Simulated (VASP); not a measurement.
# GaP: single point with PBE

The system is GaP.

```
CELL_PARAMETERS angstrom
0.05270 2.72359 2.72359
2.72359 0.05270 2.72359
2.72359 2.72359 0.05270
ATOMIC_POSITIONS crystal
Ga 0.00137 0.00137 0.00137
P 0.24863 0.24863 0.24863
```

This cell differs from its parent crystal: epitaxial 111 strain -2.0%.

```yaml
Program: VASP 6.6.1
Task: single point
Functional: PBE
Potentials_or_basis: VASP PAW PBE potentials, release 64 (Ga_d, P)
Cutoff: 520 eV
k_mesh: 4 × 4 × 4
Occupations: gaussian, width 0.01 eV
Spin: no spin polarisation
Dipole_correction: no
Further_INCAR_settings: ALGO = Normal; EDIFF = 1e-07; NBANDS = 16
```

- Pressure: 5.9 GPa
- Band gap on the k mesh: 1.38 eV (least direct gap 1.93 eV)

Stress tensor (GPa, compression positive):
```
 5.89 -1.39 -1.39
-1.39  5.89 -1.39
-1.39 -1.39  5.89
```

Levels at points of the mesh, in eV from the valence-band top:
```tsv
k point	band 5	band 6	band 7	band 8	band 9	band 10	band 11	band 12	band 13	band 14
(0.00, 0.00, 0.00)	-14.63	-12.83	-0.26	0.00	0.00	1.93	3.61	3.88	3.88	8.86
(0.50, 0.00, 0.00)	-14.62	-10.60	-6.90	-1.37	-1.23	1.56	4.49	4.61	8.18	11.02
(0.50, 0.50, 0.00)	-14.61	-9.70	-7.01	-3.01	-2.77	1.38	1.77	10.65	10.65	11.48
(0.50, 0.50, 0.50)	-14.63	-10.78	-6.99	-1.10	-1.10	1.97	4.75	4.75	8.38	10.88
```

Wall time 20 s on 1 thread of Intel Xeon 8259CL (shared host), peak memory 0.13 GiB.

Caveat: the k points lie up to 0.51 Å⁻¹ apart; the cell differs from its parent crystal (epitaxial 111 strain -2.0%). A k mesh can miss the band edges.
